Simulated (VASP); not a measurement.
# Si (Fd-3m) in VASP: single point with r2SCAN

Aim: the single point of Si with r2SCAN.

Program: VASP 6.6.1. These are calculated values, not measurements. Logs are shortened: lines on timing, memory, paths and dates and some standing lists are left out, and cuts for length are marked.

## Step 1: The cell of the first run

It takes space group Fd-3m (No. 227, cubic). The conventional cell has a = 5.437 Å, b = 5.437 Å, c = 5.437 Å, α = 90.00°, β = 90.00°, γ = 90.00°. Within 3.1 Å of Si (site symmetry -43m) lie 4 Si at 2.35 Å.

## Step 2: Single point, r2SCAN

Contents of POSCAR:

```
Si
1.0
    5.4370000000      0.0000000000      0.0000000000
    0.0000000000      5.4370000000      0.0000000000
    0.0000000000      0.0000000000      5.4370000000
Si
8
Direct
    0.0000000000      0.0000000000      0.0000000000
    0.2500000000      0.2500000000      0.2500000000
    0.0000000000      0.5000000000      0.5000000000
    0.2500000000      0.7500000000      0.7500000000
    0.5000000000      0.0000000000      0.5000000000
    0.7500000000      0.2500000000      0.7500000000
    0.5000000000      0.5000000000      0.0000000000
    0.7500000000      0.7500000000      0.2500000000
```

Contents of INCAR.step1:

```
SYSTEM = Si
PREC = Accurate ; ENCUT = 550
ISMEAR = 0 ; SIGMA = 0.01
LREAL = .FALSE. ; LASPH = .TRUE.
NELM = 120 ; NBANDS = 26
GGA = PE ; ALGO = Normal
EDIFF = 1E-5 ; LWAVE = .TRUE.
LCHARG = .FALSE. ; GGA_COMPAT = .FALSE.
```

Contents of INCAR.step2:

```
SYSTEM = Si
PREC = Accurate ; ENCUT = 550
EDIFF = 1E-6 ; ISMEAR = 0
SIGMA = 0.01 ; LREAL = .FALSE.
LASPH = .TRUE. ; NELM = 120
ALGO = Normal ; ISIF = 2
LWAVE = .FALSE. ; LCHARG = .FALSE.
METAGGA = R2SCAN ; LMIXTAU = .TRUE.
NBANDS = 26 ; ISTART = 1
GGA_COMPAT = .FALSE.
```

Contents of KPOINTS:

```
Automatic mesh
0
G
  4 4 4
  0 0 0
```

Potentials or basis: VASP PAW PBE potentials, release 64 (Si).

The run is started by

```bash
> cat potpaw_PBE.64/Si/POTCAR > POTCAR
> cp INCAR.step1 INCAR
> mpirun -np 1 vasp_std > vasp.out
> cp INCAR.step2 INCAR
> mpirun -np 1 vasp_std > vasp.out
```

OUTCAR:

```text
SYSTEM = Si
   PREC = Accurate
   ENCUT = 550
   EDIFF = 1E-6
   ISMEAR = 0
   LREAL = .FALSE.
   LASPH = .TRUE.
   NELM = 120
   ISIF = 2
   METAGGA = R2SCAN
   ISTART = 1

 ion  position               nearest neighbor table
   1  0.000  0.000  0.000-   2 2.35   4 2.35   6 2.35   8 2.35
   2  0.250  0.250  0.250-   1 2.35   3 2.35   5 2.35   7 2.35
   3  0.000  0.500  0.500-   2 2.35   4 2.35   6 2.35   8 2.35
   4  0.250  0.750  0.750-   1 2.35   3 2.35   5 2.35   7 2.35
   5  0.500  0.000  0.500-   2 2.35   4 2.35   6 2.35   8 2.35
   6  0.750  0.250  0.750-   1 2.35   3 2.35   5 2.35   7 2.35
   7  0.500  0.500  0.000-   2 2.35   4 2.35   6 2.35   8 2.35
   8  0.750  0.750  0.250-   1 2.35   3 2.35   5 2.35   7 2.35

  LATTYP: Found a simple cubic cell.
 ALAT       =     5.4370000000

  Lattice vectors:

 A1 = (   5.4370000000,   0.0000000000,   0.0000000000)
 A2 = (   0.0000000000,   5.4370000000,   0.0000000000)
 A3 = (   0.0000000000,   0.0000000000,   5.4370000000)

Analysis of symmetry for initial positions (statically):
=====================================================================
 Subroutine PRICEL returns following result:

  LATTYP: Found a face centered cubic cell.
 ALAT       =     5.4370000000

  Lattice vectors:

 A1 = (   2.7185000000,  -2.7185000000,   0.0000000000)
 A2 = (   2.7185000000,   0.0000000000,   2.7185000000)
 A3 = (   0.0000000000,  -2.7185000000,   2.7185000000)

   4 primitive cells build up your supercell.

 Routine SETGRP: Setting up the symmetry group for a
 simple cubic supercell.

 Subroutine GETGRP returns: Found 48 space group operations
 (whereof 24 operations were pure point group operations)
 out of a pool of 48 trial point group operations.

The static configuration has the point symmetry T_d .
 The point group associated with its full space group is O_h .

Analysis of symmetry for dynamics (positions and initial velocities):
=====================================================================
 Subroutine PRICEL returns following result:

  LATTYP: Found a face centered cubic cell.
 ALAT       =     5.4370000000

  Lattice vectors:

 A1 = (   2.7185000000,  -2.7185000000,   0.0000000000)
 A2 = (   2.7185000000,   0.0000000000,   2.7185000000)
 A3 = (   0.0000000000,  -2.7185000000,   2.7185000000)

   4 primitive cells build up your supercell.

 Routine SETGRP: Setting up the symmetry group for a
 simple cubic supercell.
[... 94 lines left out ...]
   NSW    =      0    number of steps for IOM
   IBRION =     -1    ionic relax: 0-MD 1-quasi-New 2-CG
   NFREE  =      0    steps in history (QN), initial steepest desc. (CG)
   ISIF   =      2    stress and relaxation
   ISYM   =      2    0-nonsym 1-usesym 2-fastsym
   POTIM  = 0.5000    time-step for ionic-motion
   TEBEG  =    0.0;   TEEND  =   0.0 temperature during run
   PSTRESS=    0.0 pullay stress
   NELECT =      32.0000    total number of electrons
   NUPDOWN=      -1.0000    fix difference up-down
   EMIN   =  10.00;   EMAX   =-10.00  energy-range for DOS
   EFERMI =   0.00;   METHOD = LEGACY
   ISMEAR =     0;   SIGMA  =   0.01  broadening in eV -4-tet -1-fermi 0-gaus
   EFERMI_NEDOS =   21; number of points for ismear=-14 and -15
   IALGO  =     38    algorithm
   IMIX   =      4    mixing-type and parameters
     AMIX     =   0.40;   BMIX     =  1.00
     AMIX_MAG =   1.60;   BMIX_MAG =  1.00
  volume/ion in A,a.u.               =      20.09       135.58
  Fermi-wavevector in a.u.,A,eV,Ry     =   0.955943  1.806471 12.433381  0.913828
  Thomas-Fermi vector in A             =   2.084827
   LORBIT       =      0    0 simple, 1 ext, 2 COOP (PROOUT), +10 PAW based schemes
   METAGGA = R2SCAN    functional components
   LHFCALC =     F    Hartree Fock is set to
   AEXX    =    0.0000 exact exchange contribution
   IVDW    =     0    specifies the selected vdW correction
   LEPSILON=     F    determine dielectric tensor
   LRPA    =     F    only Hartree local field effects (RPA)
 non-spin polarized calculation
 Gauss-broadening in eV      SIGMA  =   0.01
  energy-cutoff  :      550.00
  volume of cell :      160.72
 maximum number of plane-waves:      4737
 NGX is ok and might be reduce to    42

 number of electron      31.9999996 magnetization

 Free energy of the ion-electron system (eV)
  ---------------------------------------------------
  ext. energy  EPLUGINS =         0.00000000
  ---------------------------------------------------
  free energy    TOTEN  =       -70.18350186 eV

  energy without entropy =      -70.18350186  energy(sigma->0) =      -70.18350186

 E-fermi :   5.7913     XC(G=0):  -9.8405

 val. band max:        5.7040333532   @ k =   0.0000   0.0000   0.0000
 cond. band min:       6.5232013601   @ k =   0.2500   0.0000   0.0000
 fundamental gap:      0.8191680069
 Fermi energy:         5.7913111509

 k-point     1 :       0.0000    0.0000    0.0000
  band No.  band energies     occupation
      1      -6.7976      2.00000
      2      -2.4423      2.00000
      3      -2.4423      2.00000
      4      -2.4423      2.00000
      5      -2.4423      2.00000
      6      -2.4423      2.00000
[... 279 lines left out ...]
     25       9.2929      0.00000
     26       9.2929      0.00000

------------------------ aborting loop because EDIFF is reached ----------------------------------------

  FORCE on cell =-STRESS in cart. coord.  units (eV):
  Direction    XX          YY          ZZ          XY          YZ          ZX
  --------------------------------------------------------------------------------------
  -------------------------------------------------------------------------------------
  Total        0.1692836      0.1692836      0.1692836      0.0000000      0.0000000      0.0000000
  in kB        1.6875140      1.6875140      1.6875140      0.0000000      0.0000000      0.0000000
  external PRESSURE =       1.6875140 kB  Pullay stress =       0.0000000 kB

 VOLUME and BASIS-vectors are now :
 -----------------------------------------------------------------------------
  energy-cutoff  :      550.00
  volume of cell :      160.72
      direct lattice vectors                 reciprocal lattice vectors
     5.437000000  0.000000000  0.000000000     0.183924959  0.000000000  0.000000000
     0.000000000  5.437000000  0.000000000     0.000000000  0.183924959  0.000000000
     0.000000000  0.000000000  5.437000000     0.000000000  0.000000000  0.183924959

 POSITION                                       TOTAL-FORCE (eV/Angst)
 -----------------------------------------------------------------------------------
      0.00000      0.00000      0.00000        -0.000000      0.000000      0.000000
      1.35925      1.35925      1.35925         0.000000      0.000000     -0.000000
      0.00000      2.71850      2.71850         0.000000     -0.000000      0.000000
      1.35925      4.07775      4.07775         0.000000     -0.000000     -0.000000
      2.71850      0.00000      2.71850        -0.000000     -0.000000      0.000000
      4.07775      1.35925      4.07775         0.000000     -0.000000     -0.000000
      2.71850      2.71850      0.00000        -0.000000      0.000000      0.000000
      4.07775      4.07775      1.35925        -0.000000      0.000000     -0.000000
 -----------------------------------------------------------------------------------
    total drift:                               -0.000000     -0.000000     -0.000000

  FREE ENERGIE OF THE ION-ELECTRON SYSTEM (eV)
  ---------------------------------------------------
  free  energy   TOTEN  =       -70.1835018560 eV

  energy  without entropy=      -70.1835018560  energy(sigma->0) =      -70.18350186
```

OUTCAR.step1:

```text
SYSTEM = Si
   PREC = Accurate
   ENCUT = 550
   ISMEAR = 0
   LREAL = .FALSE.
   LASPH = .TRUE.
   NELM = 120
[... 527 lines left out ...]
      4.07775      1.35925      4.07775         0.000000     -0.000000      0.000000
      2.71850      2.71850      0.00000        -0.000000      0.000000      0.000000
      4.07775      4.07775      1.35925         0.000000     -0.000000     -0.000000
 -----------------------------------------------------------------------------------
    total drift:                               -0.000000     -0.000000     -0.000000

  FREE ENERGIE OF THE ION-ELECTRON SYSTEM (eV)
  ---------------------------------------------------
  free  energy   TOTEN  =       -43.3654184094 eV

  energy  without entropy=      -43.3654184094  energy(sigma->0) =      -43.36541841
```

OSZICAR.step1:

```text
N       E                     dE             d eps       ncg     rms          rms(c)
DAV:   1     0.659373393196E+02    0.65937E+02   -0.12256E+04   520   0.104E+03
DAV:   2    -0.387075973452E+02   -0.10464E+03   -0.96301E+02   666   0.150E+02
DAV:   3    -0.439883629849E+02   -0.52808E+01   -0.51940E+01   666   0.299E+01
DAV:   4    -0.440800312477E+02   -0.91668E-01   -0.91405E-01   618   0.491E+00
DAV:   5    -0.440820464330E+02   -0.20152E-02   -0.20130E-02   650   0.688E-01    0.973E+00
DAV:   6    -0.435860096680E+02    0.49604E+00   -0.23686E-01   594   0.185E+00    0.596E+00
DAV:   7    -0.433597781230E+02    0.22623E+00   -0.50317E-01   570   0.282E+00    0.351E-01
DAV:   8    -0.433643831043E+02   -0.46050E-02   -0.31147E-02   592   0.737E-01    0.129E-01
DAV:   9    -0.433651900609E+02   -0.80696E-03   -0.12168E-03   642   0.173E-01    0.117E-01
DAV:  10    -0.433654189403E+02   -0.22888E-03   -0.45522E-04   558   0.918E-02    0.487E-02
DAV:  11    -0.433654184094E+02    0.53085E-06   -0.72713E-06   464   0.134E-02
   1 F= -.43365418E+02 E0= -.43365418E+02  d E =-.159583E-37
```

Wall time 2.3 min (1 thread of Intel Xeon 8481C, shared host); peak memory 0.28 GiB.

Results:

```yaml
Free_energy: -70.1835 eV
Pressure: 0.2 GPa
Band_gap_on_the_k_mesh: 0.82 eV
```

Levels at points of the mesh, in eV from the valence-band top:
```
           k point  band 14  band 15  band 16  band 17  band 18  band 19
(0.00, 0.00, 0.00)     0.00     0.00     0.00     0.93     0.93     0.93
(0.50, 0.00, 0.00)    -1.99    -1.99    -1.99     1.34     1.34     3.45
(0.50, 0.50, 0.00)    -1.40    -1.40    -1.40     2.73     2.73     2.73
(0.50, 0.50, 0.50)    -1.27    -1.27    -1.27     1.87     1.87     1.87
```

Caveat: the PAW data sets were made with another functional, which shifts forces and pressure a little.
